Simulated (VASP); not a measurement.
Here is a VASP 6.6.1 calculation.

INCAR

```
PREC     = Accurate       # precision mode
ENCUT    = 600            # plane-wave cutoff, eV
EDIFF    = 1E-7           # SCF threshold, eV
ISMEAR   = 0              # smearing method
SIGMA    = 0.1            # smearing width, eV
LREAL    = False          # projectors in reciprocal space
LASPH    = True           # aspherical terms in the spheres
NELM     = 60             # most SCF steps
ALGO     = Fast           # electronic algorithm
ISIF     = 3              # what is computed and relaxed
LWAVE    = False          # write WAVECAR
LCHARG   = False          # write CHGCAR
GGA      = PE             # functional
IBRION   = 2              # ionic algorithm
NSW      = 100            # ionic steps
EDIFFG   = -0.01          # ionic threshold
```

Contents of KPOINTS:

```
Automatic mesh
0
Gamma
  14 14 14
```

Contents of POSCAR:

```
SiNi3
1.0
    0.0000000000      2.7912130625      2.7912130625
    2.7912130625      0.0000000000      2.7912130625
    2.7912130625      2.7912130625      0.0000000000
Si Ni
1 3
Direct
    0.0000000000      0.0000000000      0.0000000000
    0.5000000000      0.5000000000      0.5000000000
    0.2500000000      0.2500000000      0.2500000000
    0.7500000000      0.7500000000      0.7500000000
```

Potentials or basis: VASP PAW PBE potentials, release 64 (Si, Ni).

The run is started by

```bash
$ cat potpaw_PBE.64/Si/POTCAR potpaw_PBE.64/Ni/POTCAR > POTCAR
$ mpirun -np 1 vasp_std > vasp.out
```

Problem. Predict the relaxed volume.

Solution. 10.86 Å³/atom.

Problem. Predict the relaxed cell.

Solution. a = 3.946 Å, b = 3.946 Å, c = 3.946 Å, α = 60.00°, β = 60.00°, γ = 60.00°.

Final structure:
```
CELL_PARAMETERS angstrom
0.00000 2.79006 2.79006
2.79006 0.00000 2.79006
2.79006 2.79006 0.00000
ATOMIC_POSITIONS crystal
Si 0.00000 0.00000 0.00000
Ni 0.50000 0.50000 0.50000
Ni 0.25000 0.25000 0.25000
Ni 0.75000 0.75000 0.75000
```

Spin polarisation is off, so any magnetic state and its effect on volume and gap are missing.

The PBE cell relaxation behind this (4 atoms in its input) took 2.3 min of wall time on one MPI rank of AMD EPYC 9R45 (Zen 5). The host was shared, so the time is rough.
